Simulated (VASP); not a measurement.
# PbS (Fm-3m) in VASP: further runs

PbS is run at these levels: r2SCAN+rVV10, revPBE+D3(BJ); tasks: single point, relaxation of cell and atoms.

All numbers are computed with VASP 6.6.1; they aren't measurements. Logs are shortened: lines on timing, memory, paths and dates and some standing lists are left out, and cuts for length are marked.

## 1. The cell of the first run

It takes space group Fm-3m (No. 225, cubic). Conventional cell: a = 5.941 Å, b = 5.941 Å, c = 5.941 Å, α = 90.00°, β = 90.00°, γ = 90.00°. Within 3.9 Å of Pb (site symmetry m-3m) lie 6 S at 2.97 Å. S (site symmetry m-3m) has 6 Pb at 2.97 Å within 3.9 Å.

## 2. Single point, r2SCAN+rVV10

The input, POSCAR:

```
PbS
1.0
    0.0000000000      2.9705817338      2.9705817338
    2.9705817338      0.0000000000      2.9705817338
    2.9705817338      2.9705817338      0.0000000000
Pb S
1 1
Direct
    0.0000000000      0.0000000000      0.0000000000
    0.5000000000      0.5000000000      0.5000000000
```

The input, INCAR.step1:

```
  PREC = Accurate
  ENCUT = 550
  ISMEAR = 1
  SIGMA = 0.02
  LREAL = F
  LASPH = T
  NELM = 120
  NBANDS = 17
  GGA = PE
  ALGO = Normal
  EDIFF = 1E-5
  LWAVE = T
  LCHARG = F
  GGA_COMPAT = F
```

The input, INCAR.step2:

```
  PREC = Accurate
  ENCUT = 550
  EDIFF = 1E-6
  ISMEAR = 1
  SIGMA = 0.02
  LREAL = F
  LASPH = T
  NELM = 120
  ALGO = Normal
  ISIF = 2
  LWAVE = F
  LCHARG = F
  METAGGA = R2SCAN
  LMIXTAU = T
  LUSE_VDW = T
  IVDW_NL = 2
  BPARAM = 11.95
  CPARAM = 0.0093
  NBANDS = 17
  ISTART = 1
  GGA_COMPAT = F
```

The input, KPOINTS:

```
regular mesh
0
Gamma
  6 6 6
```

Potentials or basis: VASP PAW PBE potentials, release 64 (Pb_d, S).

Run with:

```sh
$ cat potpaw_PBE.64/Pb_d/POTCAR potpaw_PBE.64/S/POTCAR > POTCAR
$ cp INCAR.step1 INCAR
$ mpirun -np 1 vasp_std > vasp.out
$ cp INCAR.step2 INCAR
$ mpirun -np 1 vasp_std > vasp.out
```

OUTCAR:

```text
PREC = Accurate
   ENCUT = 550
   EDIFF = 1E-6
   ISMEAR = 1
   LREAL = F
   LASPH = T
   NELM = 120
   ISIF = 2
   METAGGA = R2SCAN
   IVDW_NL = 2
   BPARAM = 11.95
   ISTART = 1

 ion  position               nearest neighbor table
   1  0.000  0.000  0.000-   2 2.97   2 2.97   2 2.97   2 2.97   2 2.97   2 2.97
   2  0.500  0.500  0.500-   1 2.97   1 2.97   1 2.97   1 2.97   1 2.97   1 2.97

  LATTYP: Found a face centered cubic cell.
 ALAT       =     5.9411634676

  Lattice vectors:

 A1 = (   0.0000000000,   2.9705817338,   2.9705817338)
 A2 = (   2.9705817338,   0.0000000000,   2.9705817338)
 A3 = (   2.9705817338,   2.9705817338,   0.0000000000)

Analysis of symmetry for initial positions (statically):
=====================================================================
 Subroutine PRICEL returns:
 Original cell was already a primitive cell.

 Routine SETGRP: Setting up the symmetry group for a
 face centered cubic supercell.

 Subroutine GETGRP returns: Found 48 space group operations
 (whereof 48 operations were pure point group operations)
 out of a pool of 48 trial point group operations.

The static configuration has the point symmetry O_h .

Analysis of symmetry for dynamics (positions and initial velocities):
=====================================================================
 Subroutine PRICEL returns:
 Original cell was already a primitive cell.

 Routine SETGRP: Setting up the symmetry group for a
 face centered cubic supercell.

 Subroutine GETGRP returns: Found 48 space group operations
 (whereof 48 operations were pure point group operations)
 out of a pool of 48 trial point group operations.

The dynamic configuration has the point symmetry O_h .

 Subroutine INISYM returns: Found 48 space group operations
 (whereof 48 operations are pure point group operations),
 and found     1 'primitive' translations

----------------------------------------------------------------------------------------

                                     Primitive cell

  volume of cell :      52.4269

  direct lattice vectors                    reciprocal lattice vectors
     0.000000000  2.970581734  2.970581734    -0.168317200  0.168317200  0.168317200
     2.970581734  0.000000000  2.970581734     0.168317200 -0.168317200  0.168317200
     2.970581734  2.970581734  0.000000000     0.168317200  0.168317200 -0.168317200

  length of vectors
     4.201036976  4.201036976  4.201036976     0.291533942  0.291533942  0.291533942

  position of ions in fractional coordinates (direct lattice)
     0.000000000  0.000000000  0.000000000
     0.500000000  0.500000000  0.500000000

  ion indices of the primitive-cell ions
   primitive index   ion index
                 1           1
                 2           2

----------------------------------------------------------------------------------------

 KPOINTS: regular mesh

Automatic generation of k-mesh.
 Grid dimensions read from file:
 generate k-points for:    6    6    6

 Generating k-lattice:

  Cartesian coordinates                     Fractional coordinates (reciprocal lattice)
    -0.028052867  0.028052867  0.028052867     0.166666667  0.000000000  0.000000000
     0.028052867 -0.028052867  0.028052867     0.000000000  0.166666667  0.000000000
     0.028052867  0.028052867 -0.028052867     0.000000000  0.000000000  0.166666667

  Length of vectors
     0.048588990  0.048588990  0.048588990

  Shift w.r.t. Gamma in fractional coordinates (k-lattice)
     0.000000000  0.000000000  0.000000000

 Subroutine IBZKPT returns following result:
 ===========================================

 Found     16 irreducible k-points:

 Following reciprocal coordinates:
            Coordinates               Weight
  0.000000  0.000000  0.000000      1.000000
  0.166667  0.000000  0.000000      8.000000
  0.333333  0.000000  0.000000      8.000000
  0.500000  0.000000  0.000000      4.000000
  0.166667  0.166667  0.000000      6.000000
  0.333333  0.166667  0.000000     24.000000
[... 8 lines left out ...]
 -0.333333  0.333333  0.166667     24.000000
 -0.333333  0.500000  0.166667     12.000000
   k-points           NKPTS =     16   k-points in BZ     NKDIM =     16   number of bands    NBANDS=     17
   number of dos      NEDOS =    301   number of ions     NIONS =      2
   total plane-waves  NPLWV =  32768
   dimension x,y,z NGX =    32 NGY =   32 NGZ =   32
   dimension x,y,z NGXF=    64 NGYF=   64 NGZF=   64
   ions per type =               1   1
   NGX,Y,Z   is equivalent  to a cutoff of  12.66, 12.66, 12.66 a.u.
   NGXF,Y,Z  is equivalent  to a cutoff of  25.33, 25.33, 25.33 a.u.
 SYSTEM =  unknown system
   PREC   = accura    normal or accurate (medium, high low for compatibility)
   ISTART =      1    job   : 0-new  1-cont  2-samecut
   ICHARG =      0    charge: 1-file 2-atom 10-const
   ISPIN  =      1    spin polarized calculation?
   LNONCOLLINEAR =      F non collinear calculations
   LSORBIT =      F    spin-orbit coupling
   LASPH  =      T    aspherical Exc in radial PAW
   ENCUT  =  550.0 eV  40.42 Ry    6.36 a.u.   8.03  8.03  8.03*2*pi/ulx,y,z
   NELM   =    120;   NELMIN=  2; NELMDL=  0     # of ELM steps
   EDIFF  = 0.1E-05   stopping-criterion for ELM
   LREAL  =      F    real-space projection
[... 7 lines left out ...]
   TEBEG  =    0.0;   TEEND  =   0.0 temperature during run
   PSTRESS=    0.0 pullay stress
   NELECT =      20.0000    total number of electrons
   NUPDOWN=      -1.0000    fix difference up-down
   EMIN   =  10.00;   EMAX   =-10.00  energy-range for DOS
   EFERMI =   0.00;   METHOD = LEGACY
   ISMEAR =     1;   SIGMA  =   0.02  broadening in eV -4-tet -1-fermi 0-gaus
   EFERMI_NEDOS =   21; number of points for ismear=-14 and -15
   IALGO  =     38    algorithm
   IMIX   =      4    mixing-type and parameters
     AMIX     =   0.40;   BMIX     =  1.00
     AMIX_MAG =   1.60;   BMIX_MAG =  1.00
  volume/ion in A,a.u.               =      26.21       176.90
  Fermi-wavevector in a.u.,A,eV,Ry     =   1.187317  2.243704 19.180425  1.409721
  Thomas-Fermi vector in A             =   2.323471
   LORBIT       =      0    0 simple, 1 ext, 2 COOP (PROOUT), +10 PAW based schemes
   METAGGA = R2SCAN    functional components
   LHFCALC =     F    Hartree Fock is set to
   AEXX    =    0.0000 exact exchange contribution
   IVDW_NL    =     2    kernel type
   BPARAM     =11.9500
   IVDW    =     0    specifies the selected vdW correction
   LEPSILON=     F    determine dielectric tensor
   LRPA    =     F    only Hartree local field effects (RPA)
 non-spin polarized calculation
 Methfessel and Paxton  Order N= 1 SIGMA  =   0.02
  energy-cutoff  :      550.00
  volume of cell :       52.43
 maximum number of plane-waves:      1572
   NGX = 17   NGY = 17   NGZ = 17

 number of electron      19.9999999 magnetization

 Free energy of the ion-electron system (eV)
  ---------------------------------------------------
  ext. energy  EPLUGINS =         0.00000000
  ---------------------------------------------------
  free energy    TOTEN  =       -65.10770478 eV

  energy without entropy =      -65.10772626  energy(sigma->0) =      -65.10771194

 E-fermi :   5.6418     XC(G=0): -10.2846

 val. band max:        5.6249556645   @ k =   0.5000   0.0000   0.0000
 cond. band min:       6.2204146551   @ k =   0.5000   0.0000   0.0000
 fundamental gap:      0.5954589906
 Fermi energy:         5.6417933089

 k-point     1 :       0.0000    0.0000    0.0000
  band No.  band energies     occupation
      1     -11.7879      2.00000
      2     -11.7879      2.00000
      3     -11.7879      2.00000
      4     -11.7728      2.00000
      5     -11.7728      2.00000
      6      -8.5565      2.00000
[... 9 lines left out ...]
     16      12.7297      0.00000
     17      14.5923      0.00000

 k-point     2 :       0.1667    0.0000    0.0000
  band No.  band energies     occupation
      1     -11.7868      2.00000
      2     -11.7864      2.00000
      3     -11.7864      2.00000
      4     -11.7714      2.00000
      5     -11.7714      2.00000
      6      -8.3197      2.00000
[... 9 lines left out ...]
     16      13.3565      0.00000
     17      16.5467      0.00000

 k-point     3 :       0.3333    0.0000    0.0000
  band No.  band energies     occupation
      1     -11.8005      2.00000
      2     -11.8005      2.00000
      3     -11.7854      2.00000
      4     -11.7509      2.00000
      5     -11.7509      2.00000
      6      -7.7244      2.00000
[... 9 lines left out ...]
     16      14.8117      0.00000
     17      18.3868      0.00000

 k-point     4 :       0.5000    0.0000    0.0000
  band No.  band energies     occupation
      1     -11.8084      2.00000
      2     -11.8084      2.00000
      3     -11.7850      2.00000
      4     -11.7399      2.00000
      5     -11.7399      2.00000
      6      -7.3141      2.00000
[... 9 lines left out ...]
     16      16.2308      0.00000
     17      16.6201      0.00000
[... 183 lines left out ...]
      1     -11.8603      2.00000
      2     -11.7888      2.00000
      3     -11.7790      2.00000
      4     -11.7480      2.00000
      5     -11.7440      2.00000
      6      -7.2479      2.00000
[... 9 lines left out ...]
     16      16.7276      0.00000
     17      17.1344      0.00000

 k-point    15 :      -0.3333    0.3333    0.1667
  band No.  band energies     occupation
      1     -11.8726      2.00000
      2     -11.7842      2.00000
      3     -11.7685      2.00000
      4     -11.7661      2.00000
      5     -11.7349      2.00000
      6      -6.9519      2.00000
[... 9 lines left out ...]
     16      17.5286      0.00000
     17      18.0002      0.00000

 k-point    16 :      -0.3333    0.5000    0.1667
  band No.  band energies     occupation
      1     -11.9096      2.00000
      2     -11.7926      2.00000
      3     -11.7649      2.00000
      4     -11.7500      2.00000
      5     -11.7277      2.00000
      6      -6.8294      2.00000
[... 9 lines left out ...]
     16      18.0618      0.00000
     17      18.3896      0.00000

------------------------ aborting loop because EDIFF is reached ----------------------------------------

  FORCE on cell =-STRESS in cart. coord.  units (eV):
  Direction    XX          YY          ZZ          XY          YZ          ZX
  --------------------------------------------------------------------------------------
  -------------------------------------------------------------------------------------
  Total        0.0398942      0.0398942      0.0398942     -0.0000000      0.0000000      0.0000000
  in kB        1.2191752      1.2191752      1.2191752     -0.0000000      0.0000000      0.0000000
  external PRESSURE =       1.2191752 kB  Pullay stress =       0.0000000 kB

 VOLUME and BASIS-vectors are now :
 -----------------------------------------------------------------------------
  energy-cutoff  :      550.00
  volume of cell :       52.43
      direct lattice vectors                 reciprocal lattice vectors
     0.000000000  2.970581734  2.970581734    -0.168317200  0.168317200  0.168317200
     2.970581734  0.000000000  2.970581734     0.168317200 -0.168317200  0.168317200
     2.970581734  2.970581734  0.000000000     0.168317200  0.168317200 -0.168317200

 POSITION                                       TOTAL-FORCE (eV/Angst)
 -----------------------------------------------------------------------------------
      0.00000      0.00000      0.00000         0.000000     -0.000000      0.000000
      2.97058      2.97058      2.97058        -0.000000      0.000000     -0.000000
 -----------------------------------------------------------------------------------
    total drift:                                0.000000     -0.000000     -0.000000

  FREE ENERGIE OF THE ION-ELECTRON SYSTEM (eV)
  ---------------------------------------------------
  free  energy   TOTEN  =       -65.1077047836 eV

  energy  without entropy=      -65.1077262573  energy(sigma->0) =      -65.10771194
```

It took 2.1 min on 1 thread of Intel Xeon (Emerald Rapids), shared host; peak memory 0.32 GiB.

What came out:

- Free energy: -65.1077 eV
- Pressure: 0.1 GPa
- Band gap on the k mesh: 0.60 eV

Levels at points of the mesh, in eV from the valence-band top:
```
           k point  band 7  band 8  band 9  band 10  band 11  band 12  band 13  band 14
(0.00, 0.00, 0.00)   -6.11   -2.31   -2.31    -2.31     5.53     5.53     5.53     7.10
(0.50, 0.00, 0.00)   -9.09   -1.92   -1.92     0.00     0.60     2.18     2.18     9.08
(0.50, 0.50, 0.00)   -7.35   -5.37   -3.60    -3.60     4.10     5.97     6.06     6.06
```

Caveat: the PAW data sets were made with another functional, which shifts forces and pressure a little; spin-orbit coupling is left out, which moves the levels of the heavy elements. A k mesh can miss the band edges.

## 3. Relaxation of cell and atoms, revPBE+D3(BJ)

This run uses another cell than the first one, of 26.09 Å³/atom.

The input, INCAR:

```
SYSTEM = PbS
PREC = Accurate
ENCUT = 500
EDIFF = 1E-7
ISMEAR = 1
SIGMA = 0.02
LREAL = .FALSE.
LASPH = .TRUE.
NELM = 120
ALGO = Normal
ISIF = 3
LWAVE = .FALSE.
LCHARG = .FALSE.
GGA = RE
IVDW = 12
IBRION = 2
NSW = 80
EDIFFG = -0.01
GGA_COMPAT = .FALSE.
NELMIN = 4
```

The input, KPOINTS:

```
regular mesh
0
G
  6 6 6
  0 0 0
```

The input, POSCAR:

```
PbS
1.0
    0.0000000000      2.9657500000      2.9657500000
    2.9657500000      0.0000000000      2.9657500000
    2.9657500000      2.9657500000      0.0000000000
Pb S
1 1
Direct
    0.0000000000      0.0000000000      0.0000000000
    0.5000000000      0.5000000000      0.5000000000
```

Potentials or basis: VASP PAW PBE potentials, release 64 (Pb_d, S).

Run with:

```sh
$ cat potpaw_PBE.64/Pb_d/POTCAR potpaw_PBE.64/S/POTCAR > POTCAR
$ mpirun -np 1 vasp_std > vasp.out
```

Wall time 33 s (1 thread of Intel Xeon (Emerald Rapids), shared host); peak memory 0.19 GiB.

It converged, with:

```yaml
Free_energy: -9.4445 eV
Relaxed_volume: 25.85 Å³/atom
Relaxed_cell: a = 4.182 Å, b = 4.182 Å, c = 4.182 Å, α = 60.00°, β = 60.00°, γ = 60.00°
Space_group_after_relaxing_to_0.1_Å: Fm-3m (No. 225)
Energy_gained_by_relaxing: 0.4 meV/atom
Ionic_steps: 3
Pressure_after_relaxing: 0.0 GPa
Band_gap_on_the_k_mesh: 0.40 eV
Dispersion_energy_per_atom: -0.654 eV
```

The path:
```csv
step,energy change (eV),largest force (eV/Å),pressure (GPa),volume (Å³)
1,0.0000,0.0000,-0.50,52.17
2,-0.0007,0.0000,0.16,51.56
3,-0.0007,0.0000,0.00,51.70
```

Final structure:
```
Pb S
1.0
     0.00000    2.95686    2.95686
     2.95686    0.00000    2.95686
     2.95686    2.95686    0.00000
Pb S
1 1
Direct
  0.00000 0.00000 0.00000
  0.50000 0.50000 0.50000
```

Levels at points of the mesh, in eV from the valence-band top:
| k point | band 8 | band 9 | band 10 | band 11 | band 12 | band 13 |
| --- | --- | --- | --- | --- | --- | --- |
| (0.00, 0.00, 0.00) | -2.24 | -2.24 | -2.24 | 5.27 | 5.27 | 5.27 |
| (0.50, 0.00, 0.00) | -1.84 | -1.84 | 0.00 | 0.40 | 1.97 | 1.97 |
| (0.50, 0.50, 0.00) | -5.26 | -3.51 | -3.51 | 3.88 | 5.65 | 5.75 |

Caveat: the PAW data sets were made with another functional, which shifts forces and pressure a little; spin-orbit coupling is left out, which moves the levels of the heavy elements. A k mesh can miss the band edges.
